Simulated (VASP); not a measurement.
# SrC2 (I4/mmm) in VASP: notebook, part 2 of 2

VASP 6.6.1. The steps go on from the part before.

### 3 Vibrations by perturbation theory, LDA (18.10 Å³/atom)

This run uses another cell than the first one, of 18.10 Å³/atom.

INCAR reads:

```
PREC     = Accurate       # precision mode
ENCUT    = 520            # plane-wave cutoff, eV
EDIFF    = 1E-8           # SCF threshold, eV
ISMEAR   = 0              # smearing method
SIGMA    = 0.01           # smearing width, eV
LREAL    = F              # projectors in reciprocal space
LASPH    = T              # aspherical terms in the spheres
NELM     = 100            # most SCF steps
ALGO     = Normal         # electronic algorithm
ISIF     = 2              # what is computed and relaxed
LWAVE    = F              # write WAVECAR
LCHARG   = T              # write CHGCAR
NBANDS   = 16             # bands
IBRION   = 8              # ionic algorithm
NSW      = 1              # ionic steps
LEPSILON = T              # dielectric tensor by DFPT
```

KPOINTS reads:

```
Automatic mesh
0
Gamma
  10 10 10
```

POSCAR reads:

```
SrC2
1.0
   -2.0113632650      2.0113632650      3.3561517253
    2.0113632650     -2.0113632650      3.3561517253
    2.0113632650      2.0113632650     -3.3561517253
Sr C
1 2
Direct
    0.0000000000      0.0000000000      0.0000000000
    0.4066998804      0.4066998804      0.0000000000
    0.5933001196      0.5933001196      0.0000000000
```

Potentials or basis: VASP PAW LDA potentials, release 64 (Sr_sv, C).

Command:

```
$ cat potpaw_LDA.64/Sr_sv/POTCAR potpaw_LDA.64/C/POTCAR > POTCAR
$ mpirun -np 1 vasp_std > vasp.out
```

OUTCAR:

```text
PREC = Accurate
   ENCUT = 520
   EDIFF = 1E-8
   ISMEAR = 0
   LREAL = F
   LASPH = T
   NELM = 100
   ISIF = 2
   IBRION = 8
   NSW = 1
   LEPSILON = T

 ion  position               nearest neighbor table
   1  0.000  0.000  0.000-   2 2.73   3 2.73   3 2.91   2 2.91   3 2.91   3 2.91   3 2.91   2 2.91
                             2 2.91   2 2.91
   2  0.407  0.407  0.000-   3 1.25   1 2.73   1 2.91   1 2.91   1 2.91   1 2.91
   3  0.593  0.593  0.000-   2 1.25   1 2.73   1 2.91   1 2.91   1 2.91   1 2.91

  LATTYP: Found a body centered tetragonal cell.
 ALAT       =     4.0227265300
 C/A-ratio  =     1.6685955161

  Lattice vectors:

 A1 = (  -2.0113632650,   2.0113632650,   3.3561517253)
 A2 = (   2.0113632650,  -2.0113632650,   3.3561517253)
 A3 = (   2.0113632650,   2.0113632650,  -3.3561517253)

Analysis of symmetry for initial positions (statically):
=====================================================================
 Subroutine PRICEL returns:
 Original cell was already a primitive cell.

 Routine SETGRP: Setting up the symmetry group for a
 body centered tetragonal supercell.

 Subroutine GETGRP returns: Found 16 space group operations
 (whereof 16 operations were pure point group operations)
 out of a pool of 16 trial point group operations.

The static configuration has the point symmetry D_4h.

Analysis of symmetry for dynamics (positions and initial velocities):
=====================================================================
 Subroutine PRICEL returns:
 Original cell was already a primitive cell.

 Routine SETGRP: Setting up the symmetry group for a
 body centered tetragonal supercell.

 Subroutine GETGRP returns: Found 16 space group operations
 (whereof 16 operations were pure point group operations)
 out of a pool of 16 trial point group operations.

The dynamic configuration has the point symmetry D_4h.

 Subroutine INISYM returns: Found 16 space group operations
 (whereof 16 operations are pure point group operations),
 and found     1 'primitive' translations

----------------------------------------------------------------------------------------

                                     Primitive cell

  volume of cell :      54.3104

  direct lattice vectors                    reciprocal lattice vectors
    -2.011363265  2.011363265  3.356151725     0.000000000  0.248587617  0.148980154
     2.011363265 -2.011363265  3.356151725     0.248587617  0.000000000  0.148980154
     2.011363265  2.011363265 -3.356151725     0.248587617  0.248587617  0.000000000

  length of vectors
[... 678 lines left out ...]
  ---------------------------------------------------
  ---------------------------------------------------
  free energy    TOTEN  =        -0.13922104 eV

  energy without entropy =       -0.13922104

------------------------ aborting loop because EDIFF is reached ----------------------------------------

 INTERNAL STRAIN TENSOR  FOR ION    2  DIRECTION 3   (eV/Angst):
 -----------------------------------------------------------------------------
    -1.92406  0.00000  0.00000
     0.00000 -1.92406  0.00000
     0.00000 -0.00000 90.27989

 MACROSCOPIC STATIC DIELECTRIC TENSOR (including local field effects in DFT)
 ------------------------------------------------------
           3.527765     0.000000     0.000000
           0.000000     3.527765     0.000000
          -0.000000    -0.000000     4.270644
 ------------------------------------------------------

 PIEZOELECTRIC TENSOR (including local field effects)  for field in x, y, z        (e  Angst)
          XX          YY          ZZ          XY          YZ          ZX
  --------------------------------------------------------------------------------
  x     0.00000     0.00000     0.00000     0.00000     0.00000     0.00000
  y     0.00000     0.00000     0.00000     0.00000     0.00000     0.00000
  z     0.00000     0.00000     0.00000     0.00000     0.00000     0.00000

 PIEZOELECTRIC TENSOR (including local field effects)  for field in x, y, z        (C/m^2)
          XX          YY          ZZ          XY          YZ          ZX
  --------------------------------------------------------------------------------
  x     0.00000     0.00000     0.00000     0.00000     0.00000     0.00000
  y     0.00000     0.00000     0.00000     0.00000     0.00000     0.00000
  z     0.00000     0.00000     0.00000     0.00000     0.00000     0.00000

 BORN EFFECTIVE CHARGES (including local field effects) (in |e|, cummulative output)
 ---------------------------------------------------------------------------------
 ion    1
    1     2.42881    -0.00000     0.00000
    2    -0.00000     2.42881     0.00000
    3     0.00000     0.00000     2.15469
 ion    2
    1    -1.21440    -0.00000     0.00000
    2     0.00000    -1.21440     0.00000
    3     0.00000    -0.00000    -1.07734
 ion    3
    1    -1.21440    -0.00000     0.00000
    2     0.00000    -1.21440     0.00000
    3     0.00000     0.00000    -1.07734

 INTERNAL STRAIN TENSOR FOR ION    3 for displacements in x,y,z  (eV/Angst):
          X           Y           Z          XY          YZ          ZX
  --------------------------------------------------------------------------------
  x     0.00000     0.00000     0.00000     0.00000     0.00000     2.33882
  y     0.00000     0.00000     0.00000     0.00000     2.56353     0.00000
  z     1.92406     1.92406   -90.27989     0.00000     0.00000     0.00000

 SECOND DERIVATIVES (NOT SYMMETRIZED)
 ------------------------------------
               1X          1Y          1Z          2X          2Y          2Z          3X          3Y          3Z
  1X    -2.755516    0.000000    0.000000    1.377758    0.000000    0.000000    1.377758    0.000000    0.000000
  1Y     0.000000   -2.755516    0.000000    0.000000    1.377758    0.000000    0.000000    1.377758    0.000000
  1Z     0.000000    0.000000   -4.293157    0.000000    0.000000    2.146579    0.000000    0.000000    2.146579
  2X     1.378425    0.000000    0.000000   -1.897438    0.000000    0.000000    0.519013    0.000000    0.000000
  2Y     0.000000    1.378425    0.000000    0.000000   -1.897438    0.000000    0.000000    0.519013    0.000000
  2Z     0.000000   -0.000000    2.141627    0.000000   -0.000000  -80.272610    0.000000   -0.000000   78.130983
  3X     1.378425    0.000000    0.000000    0.519013    0.000000    0.000000   -1.897438    0.000000    0.000000
  3Y     0.000000    1.378425    0.000000    0.000000    0.519013    0.000000    0.000000   -1.897438    0.000000
  3Z     0.000000   -0.000000    2.141627    0.000000   -0.000000   78.130983    0.000000   -0.000000  -80.272610

 Eigenvectors and eigenvalues of the dynamical matrix
 ----------------------------------------------------

   1 f  =   56.773237 THz   356.716769 2PiTHz 1893.751347 cm-1   234.795137 meV
             X         Y         Z           dx          dy          dz
      0.000000  0.000000  0.000000    -0.000000   -0.000000    0.000000
      0.000000  0.000000  2.729893    -0.000000   -0.000000    0.707107
      0.000000  0.000000  3.982410     0.000000    0.000000   -0.707107
[... 43 lines left out ...]
   9 f/i=    0.003539 THz     0.022237 2PiTHz    0.118053 cm-1     0.014637 meV
             X         Y         Z           dx          dy          dz
      0.000000  0.000000  0.000000     0.000000   -0.000000    0.885686
      0.000000  0.000000  2.729893     0.000000   -0.000000    0.328299
      0.000000  0.000000  3.982410     0.000000   -0.000000    0.328299

--------------------------------------------------------------------------------------------------------

 MACROSCOPIC STATIC DIELECTRIC TENSOR IONIC CONTRIBUTION
 ------------------------------------------------------
           7.131765    -0.000000    -0.000000
          -0.000000     7.131765    -0.000000
          -0.000000    -0.000000     3.605852
 ------------------------------------------------------

 ELASTIC MODULI CONTR FROM IONIC RELAXATION (kBar)
 Direction    XX          YY          ZZ          XY          YZ          ZX
 --------------------------------------------------------------------------------
 XX          -1.3789     -1.3789     64.6997      0.0000      0.0000     -0.0000
 YY          -1.3789     -1.3789     64.6997      0.0000      0.0000     -0.0000
 ZZ          64.6997     64.6997  -3035.8131      0.0000     -0.0000      0.0000
 XY           0.0000      0.0000      0.0000      0.0000      0.0000      0.0000
 YZ           0.0000      0.0000     -0.0000      0.0000   -160.4558      0.0000
 ZX          -0.0000     -0.0000      0.0000      0.0000      0.0000   -133.5597
 --------------------------------------------------------------------------------

 PIEZOELECTRIC TENSOR IONIC CONTR  for field in x, y, z        (C/m^2)
          XX          YY          ZZ          XY          YZ          ZX
  --------------------------------------------------------------------------------
  x    -0.00000    -0.00000     0.00000     0.00000     0.00000    -0.00000
  y     0.00000     0.00000    -0.00000     0.00000     0.00000    -0.00000
  z    -0.00000    -0.00000     0.00000     0.00000     0.00000    -0.00000
```

Run time: 21 min. Hardware: 1 thread of Intel Xeon 6975P-C (Granite Rapids), shared host; peak memory 0.71 GiB.

Results:

| Item | Value |
| --- | --- |
| Electronic dielectric tensor (diagonal) | 3.53, 3.53, 4.27 |
| Born charges (mean of the diagonal) | Sr +2.34; C -1.17 e |
| Highest phonon frequency at Γ | 1894 cm⁻¹ |

Phonon frequencies in cm⁻¹ (negative: imaginary):
```
              q point                     frequencies
(0.000, 0.000, 0.000)  0 0 0 199 199 234 234 249 1894
```

Electronic dielectric tensor:
```
3.53 0.00 0.00
0.00 3.53 0.00
0.00 0.00 4.27
```

Born effective charge tensors (e):
atom 1, Sr
```
2.43 0.00 0.00
0.00 2.43 0.00
0.00 0.00 2.15
```
atom 2, C
```
-1.21  0.00  0.00
 0.00 -1.21  0.00
 0.00  0.00 -1.08
```
atom 3, C
```
-1.21  0.00  0.00
 0.00 -1.21  0.00
 0.00  0.00 -1.08
```
